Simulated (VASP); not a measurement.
Here is a VASP 6.6.1 calculation.

Contents of POSCAR:

```
Os2C3
1.0
    3.2975424330      0.0000000000      0.0000000000
   -1.6487712165      2.8557555171      0.0000000000
    0.0000000000      0.0000000000      5.5146952712
Os C
2 3
Direct
    0.3333333333      0.6666666667      0.2619238530
    0.6666666667      0.3333333333      0.7380761470
    0.0000000000      0.0000000000      0.0000000000
    0.3333333333      0.6666666667      0.6360477901
    0.6666666667      0.3333333333      0.3639522099
```

File INCAR.step1:

```
PREC = Accurate ; ENCUT = 770
ISMEAR = 0 ; SIGMA = 0.1
LREAL = F ; LASPH = T
NELM = 120 ; NBANDS = 30
GGA = PE ; ALGO = Normal
EDIFF = 1E-5 ; LWAVE = T
LCHARG = F ; GGA_COMPAT = F
```

Contents of INCAR.step2:

```
PREC = Accurate ; ENCUT = 770
EDIFF = 1E-6 ; ISMEAR = 0
SIGMA = 0.1 ; LREAL = F
LASPH = T ; NELM = 120
ALGO = Normal ; ISIF = 2
LWAVE = F ; LCHARG = F
METAGGA = R2SCAN ; LMIXTAU = T
NBANDS = 30 ; ISTART = 1
GGA_COMPAT = F
```

KPOINTS

```
Automatic mesh
0
Gamma
  12 12 8
```

Potentials or basis: VASP PAW PBE potentials, release 64 (Os_sv_GW, C).

Launch:

```bash
$ cat potpaw_PBE.64/Os_sv_GW/POTCAR potpaw_PBE.64/C/POTCAR > POTCAR
$ cp INCAR.step1 INCAR
$ mpirun -np 1 vasp_std > vasp.out
$ cp INCAR.step2 INCAR
$ mpirun -np 1 vasp_std > vasp.out
```

Estimate the largest force.

0.024 eV/Å.

Predict the pressure.

0.0 GPa.

Estimate the band gap on the k mesh.

zero (bands 22 and 23 overlap by 1.40 eV).

Forces on the atoms (eV/Å):
```
Os   0.000  0.000 -0.024
Os   0.000  0.000  0.024
C    0.000  0.000  0.000
C    0.000  0.000  0.000
C    0.000  0.000  0.000
```

Caveat: the PAW data sets were made with another functional, which shifts forces and pressure a little; spin-orbit coupling is left out, which moves the levels of the heavy elements.

Run time: the r2SCAN single point behind this (5 atoms in its input) took 10 min of wall time on one MPI rank of Intel Xeon 6975P-C (Granite Rapids). The host was shared with other jobs, which can slow a run.
